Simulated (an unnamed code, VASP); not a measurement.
## Ru: VASP beside the unnamed code

File POSCAR:

```
Ru
1.0
    2.7059477279      0.0000000000      0.0000000000
   -1.3529738639      2.3434194737      0.0000000000
    0.0000000000      0.0000000000      4.2579056513
Ru
2
Direct
    0.3333333333      0.6666666667      0.2500000000
    0.6666666667      0.3333333333      0.7500000000
```

Contents of INCAR.step1:

```
  PREC = Accurate
  ENCUT = 620
  ISMEAR = -1
  SIGMA = 0.3
  LREAL = False
  LASPH = True
  NELM = 120
  NBANDS = 23
  GGA = PE
  ALGO = Normal
  EDIFF = 1E-5
  LWAVE = True
  LCHARG = False
  GGA_COMPAT = False
```

The input INCAR.step2:

```
  PREC = Accurate
  ENCUT = 620
  EDIFF = 1E-6
  ISMEAR = -1
  SIGMA = 0.3
  LREAL = False
  LASPH = True
  NELM = 120
  ALGO = Normal
  ISIF = 2
  LWAVE = False
  LCHARG = False
  METAGGA = R2SCAN
  LMIXTAU = True
  NBANDS = 23
  ISTART = 1
  GGA_COMPAT = False
```

File KPOINTS:

```
Automatic mesh
0
Gamma
  13 13 8
```

Input for the unnamed code:

```yaml
crystal:
  lattice:
    - [2.7059477279, 0.0, 0.0]
    - [-1.3529738639, 2.3434194737, 0.0]
    - [0.0, 0.0, 4.2579056513]
  atoms:
    - { symbol: Ru, position: [0.3333333333, 0.6666666667, 0.25] }
    - { symbol: Ru, position: [0.6666666667, 0.3333333333, 0.75] }
hamiltonian:
  xc: r2scan
  pseudopotentials:
    kind: paw
    paw:
      Ru: "pseudopotentials/Ru.paw"
basis:
  ecutwfc: 500
  fft_grid_basis: typed
kpoints:
  mp_grid: { grid: [13, 13, 8], shift: [0, 0, 0] }
magnetization:
  spin_polarized: false
scf:
  occupations: { method: fermi_dirac, width: 0.3 }
  lower_state_search: "off"
output:
  stress: true
```

Alike in both runs: task single point; functional r2SCAN; k mesh 13 × 13 × 8; occupations fermi-dirac, width 0.3 eV; no spin polarisation.

|  | VASP | unnamed code |
| --- | --- | --- |
| version | VASP 6.6.1 | unnamed code |
| potentials or method | VASP PAW PBE potentials, release 64 (Ru_sv) | plane waves (500 eV) with PAW, scalar-relativistic |
| plane-wave cutoff (eV) | 620 | 500 |
| valence electrons in the cell | 32 | 32 |

```csv
,VASP,unnamed code,unnamed code less VASP
pressure (GPa),2.4,2.2,-0.12
"traceless stress, the component that is largest in VASP (GPa)",1.21,1.19,-0.018
```

VASP's potentials were made for PBE, not for r2SCAN.

Run times:

- unnamed code: 1.6 s of wall time on 2 threads of an Intel Xeon 6975P-C (Granite Rapids), started by `dft run input.yaml --threads 2 --pin off --max-ram 5120MiB --backend cpu --events-out ev --progress --plain --runs-dir out`.

Each time is that of a single run on a host shared with other jobs, which can slow it. A time includes anything else that the run computed. The unnamed code was a development build. These times show the scale of the cost.
